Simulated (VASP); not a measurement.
# PbS (Cmcm) in VASP: further runs, part 2 of 2

VASP 6.6.1.

### 3 Single point, RPBE

This run uses another cell than the first one, of 28.26 Å³/atom.

File INCAR:

```
SYSTEM = PbS
  PREC = Accurate
  ENCUT = 520
  EDIFF = 1E-7
  ISMEAR = -1
  SIGMA = 0.05
  LREAL = .False.
  LASPH = .True.
  NELM = 100
  ALGO = Normal
  ISIF = 2
  LWAVE = .False.
  LCHARG = .False.
  GGA = RP
  NBANDS = 28
```

File KPOINTS:

```
regular mesh
0
Gamma
  7 7 6
  0 0 0
```

File POSCAR:

```
PbS
1.0
    2.1207464379     -6.1088031065      0.0000000000
    2.1207464379      6.1088031065      0.0000000000
    0.0000000000      0.0000000000      4.3632505017
Pb S
2 2
Direct
    0.1305633500      0.8694366500      0.2500000000
    0.8694366500      0.1305633500      0.7500000000
    0.3547970900      0.6452029100      0.2500000000
    0.6452029100      0.3547970900      0.7500000000
```

Potentials or basis: VASP PAW PBE potentials, release 64 (Pb_d, S).

Launch:

```sh
$ cat potpaw_PBE.64/Pb_d/POTCAR potpaw_PBE.64/S/POTCAR > POTCAR
$ mpirun -np 1 vasp_std > vasp.out
```

It took 87 s on 1 thread of Intel Xeon 6975P-C (Granite Rapids), shared host; peak memory 0.35 GiB.

It converged, with:

```yaml
Free_energy: -16.0688 eV
Pressure: -0.1 GPa
Largest_force: 0.242 eV/Å
Band_gap_on_the_k_mesh: 1.43 eV (least direct gap 1.51 eV)
```

Forces in eV/Å, atoms in the order of the input:
```
Pb   0.000 -0.242  0.000
Pb   0.000  0.242  0.000
S    0.000  0.072  0.000
S    0.000 -0.072  0.000
```

Stress tensor (GPa, compression positive):
```
-0.22  0.00  0.00
 0.00  0.21  0.00
 0.00  0.00 -0.20
```

Levels at points of the mesh, in eV from the valence-band top:
```csv
k point,band 18,band 19,band 20,band 21,band 22,band 23
"(0.00, 0.00, 0.00)",-1.35,-1.19,-0.33,4.65,4.89,5.01
"(0.00, 0.00, 0.50)",-0.87,-0.04,-0.04,2.00,2.00,2.96
```

Caveat: the PAW data sets were made with another functional, which shifts forces and pressure a little; spin-orbit coupling is left out, which moves the levels of the heavy elements. A k mesh can miss the band edges.

### 4 Single point, BLYP+D3(BJ)

This run uses another cell than the first one, of 28.26 Å³/atom.

File INCAR:

```
AGGAC = 1.0 ; AGGAX = 1.0
ALDAC = 0.0 ; ALDAX = 1.0
ALGO = Normal ; EDIFF = 1E-7
ENCUT = 520 ; GGA = B5
ISIF = 2 ; ISMEAR = -1
IVDW = 12 ; LASPH = T
LCHARG = T ; LELF = T
LREAL = F ; LVHAR = T
LWAVE = F ; NBANDS = 28
NELM = 100 ; PREC = Accurate
SIGMA = 0.05 ; VDW_A1 = 0.4298
VDW_A2 = 4.2359 ; VDW_S6 = 1.0
VDW_S8 = 2.6996
```

File KPOINTS:

```
k-points
0
Gamma
  7 7 6
```

POSCAR is that of step 3.

Potentials or basis: VASP PAW PBE potentials, release 64 (Pb_d, S).

Launch:

```sh
$ cat potpaw_PBE.64/Pb_d/POTCAR potpaw_PBE.64/S/POTCAR > POTCAR
$ mpirun -np 1 vasp_std > vasp.out
```

OUTCAR:

```text
EDIFF = 1E-7
   ENCUT = 520
   GGA = B5
   ISIF = 2
   ISMEAR = -1
   IVDW = 12
   LASPH = T
   LREAL = F
   NELM = 100
   PREC = Accurate
 IVDW          = 12

 ion  position               nearest neighbor table
   1  0.131  0.869  0.250-   3 2.74   4 3.05   4 3.05   4 3.05   4 3.05   2 3.86   2 3.86
   2  0.869  0.131  0.750-   4 2.74   3 3.05   3 3.05   3 3.05   3 3.05   1 3.86   1 3.86
   3  0.355  0.645  0.250-   1 2.74   2 3.05   2 3.05   2 3.05   2 3.05
   4  0.645  0.355  0.750-   2 2.74   1 3.05   1 3.05   1 3.05   1 3.05

  LATTYP: Found a base centered orthorhombic cell.
 ALAT       =     4.2414928758
 B/A-ratio  =     2.8804966956
 C/A-ratio  =     1.0287063139

  Lattice vectors:

 A1 = (   2.1207464379,  -6.1088031065,   0.0000000000)
 A2 = (   2.1207464379,   6.1088031065,   0.0000000000)
 A3 = (   0.0000000000,   0.0000000000,   4.3632505017)

Analysis of symmetry for initial positions (statically):
=====================================================================
 Subroutine PRICEL returns:
 Original cell was already a primitive cell.

 Routine SETGRP: Setting up the symmetry group for a
 base centered orthorhombic supercell.

 Subroutine GETGRP returns: Found  8 space group operations
 (whereof  4 operations were pure point group operations)
 out of a pool of  8 trial point group operations.

The static configuration has the point symmetry C_2h.
 The point group associated with its full space group is D_2h.

Analysis of symmetry for dynamics (positions and initial velocities):
=====================================================================
 Subroutine PRICEL returns:
 Original cell was already a primitive cell.

 Routine SETGRP: Setting up the symmetry group for a
 base centered orthorhombic supercell.

 Subroutine GETGRP returns: Found  8 space group operations
[... 124 lines left out ...]
   EFERMI_NEDOS =   21; number of points for ismear=-14 and -15
   IALGO  =     38    algorithm
   IMIX   =      4    mixing-type and parameters
     AMIX     =   0.40;   BMIX     =  1.00
     AMIX_MAG =   1.60;   BMIX_MAG =  1.00
  volume/ion in A,a.u.               =      28.26       190.73
  Fermi-wavevector in a.u.,A,eV,Ry     =   1.157888  2.188091 18.241388  1.340704
  Thomas-Fermi vector in A             =   2.294495
   LORBIT       =      0    0 simple, 1 ext, 2 COOP (PROOUT), +10 PAW based schemes
   GGA     = B5    functional components
   LHFCALC =     F    Hartree Fock is set to
   AEXX    =    0.0000 exact exchange contribution
   IVDW    =    12    specifies the selected vdW correction
   LEPSILON=     F    determine dielectric tensor
   LRPA    =     F    only Hartree local field effects (RPA)
 non-spin polarized calculation
  energy-cutoff  :      520.00
  volume of cell :      113.05
 maximum number of plane-waves:      3062
   NGX = 25   NGY = 25   NGZ = 17

 number of electron      39.9999996 magnetization

 Free energy of the ion-electron system (eV)
  ---------------------------------------------------
  ext. energy  EPLUGINS =         0.00000000
  ---------------------------------------------------
  free energy    TOTEN  =       -15.30849502 eV

  energy without entropy =      -15.30849495  energy(sigma->0) =      -15.30849499

 E-fermi :   5.3199     XC(G=0):  -8.7680

 val. band max:        4.6109063803   @ k =   0.2857   0.1429   0.0000
 cond. band min:       5.9638647199   @ k =   0.4286   0.4286   0.0000
 fundamental gap:      1.3529583396
 Fermi energy:         5.3199460286

 k-point     1 :       0.0000    0.0000    0.0000
  band No.  band energies     occupation
      1     -11.6445      2.00000
      2     -11.5822      2.00000
      3     -11.5766      2.00000
      4     -11.5715      2.00000
      5     -11.5424      2.00000
      6     -11.5415      2.00000
[... 733 lines left out ...]
     27      12.2799      0.00000
     28      13.0819      0.00000

 [... further k-points ...]

------------------------ aborting loop because EDIFF is reached ----------------------------------------

 Edisp (eV)   -2.99653

 E8    (eV) :    -2.2412

  FORCE on cell =-STRESS in cart. coord.  units (eV):
  Direction    XX          YY          ZZ          XY          YZ          ZX
  --------------------------------------------------------------------------------------
  -------------------------------------------------------------------------------------
  Total      -1.82500    -1.61328    -1.71154     0.00000     0.00000     0.00000
  in kB     -25.86360   -22.86305   -24.25558     0.00000     0.00000     0.00000
  external pressure =      -24.33 kB  Pullay stress =        0.00 kB

 VOLUME and BASIS-vectors are now :
 -----------------------------------------------------------------------------
  energy-cutoff  :      520.00
  volume of cell :      113.05
      direct lattice vectors                 reciprocal lattice vectors
     2.120746438 -6.108803106  0.000000000     0.235766045 -0.081849094  0.000000000
     2.120746438  6.108803106  0.000000000     0.235766045  0.081849094  0.000000000
     0.000000000  0.000000000  4.363250502     0.000000000  0.000000000  0.229186933

 POSITION                                       TOTAL-FORCE (eV/Angst)
 -----------------------------------------------------------------------------------
      2.12075      4.51363      1.09081         0.000000     -0.074727      0.000000
      2.12075     -4.51363      3.27244         0.000000      0.074727      0.000000
      2.12075      1.77403      1.09081         0.000000      0.009530     -0.000000
      2.12075     -1.77403      3.27244         0.000000     -0.009530     -0.000000
 -----------------------------------------------------------------------------------
    total drift:                               -0.000000     -0.000000      0.000000

  FREE ENERGIE OF THE ION-ELECTRON SYSTEM (eV)
  ---------------------------------------------------
  free  energy   TOTEN  =       -18.3050241387 eV

  energy  without entropy=      -18.3050240648  energy(sigma->0) =      -18.30502410
```

stdout:

```text
POSCAR found type information on POSCAR PbS
 POSCAR found :  2 types and       4 ions
 scaLAPACK will be used
 -----------------------------------------------------------------------------
|                                                                             |
|                                                                             |
|     You enforced a specific xc type in the INCAR file but a different       |
|     I HOPE YOU KNOW WHAT YOU ARE DOING!                                     |
|                                                                             |
 -----------------------------------------------------------------------------

 LDA part: xc-table for (Slater(with rela. corr.)+VWN5), standard interpolation
 POSCAR, INCAR and KPOINTS ok, starting setup
 FFT: planning ... GRIDC
 FFT: planning ... GRID_SOFT
 FFT: planning ... GRID
 WAVECAR not read
 entering main loop
```

Wall time 95 s (1 thread of Intel Xeon 6975P-C (Granite Rapids), shared host); peak memory 0.36 GiB.

What came out:

* Free energy: -18.3050 eV
* Pressure: -2.4 GPa
* Largest force: 0.075 eV/Å
* Band gap on the k mesh: 1.35 eV (least direct gap 1.46 eV)
* Dispersion energy per atom: -0.749 eV

Forces in eV/Å, atoms in the order of the input:
```
Pb   0.000 -0.075  0.000
Pb   0.000  0.075  0.000
S    0.000  0.010  0.000
S    0.000 -0.010  0.000
```

Caveat: the PAW data sets were made with another functional, which shifts forces and pressure a little; spin-orbit coupling is left out, which moves the levels of the heavy elements.

### 5 Overview

```csv
level,cell,gap on the mesh (eV),pressure (GPa),largest force (eV/Å)
r2SCAN+D3(BJ),"a = 6.213, b = 6.213, c = 4.192 Å, angles 90.0, 90.0, 141.7°, 4 atoms",1.38,2.8,0.41
RPBE,"a = 6.466, b = 6.466, c = 4.363 Å, angles 90.0, 90.0, 141.7°, 4 atoms",1.43,-0.1,0.24
BLYP+D3(BJ),"a = 6.466, b = 6.466, c = 4.363 Å, angles 90.0, 90.0, 141.7°, 4 atoms",1.35,-2.4,0.07
```

Alike in all rows: task single point; potentials or basis VASP PAW PBE potentials, release 64 (Pb_d, S); no spin polarisation; k mesh 7 × 7 × 6; cutoff (eV) 520; smearing fermi-dirac 0.05 eV.

Caveats: the PAW data sets were made with another functional, which shifts forces and pressure a little; spin-orbit coupling is left out, which moves the levels of the heavy elements.

Total energies depend on the potentials used, so only differences within one code and one set of settings carry meaning.
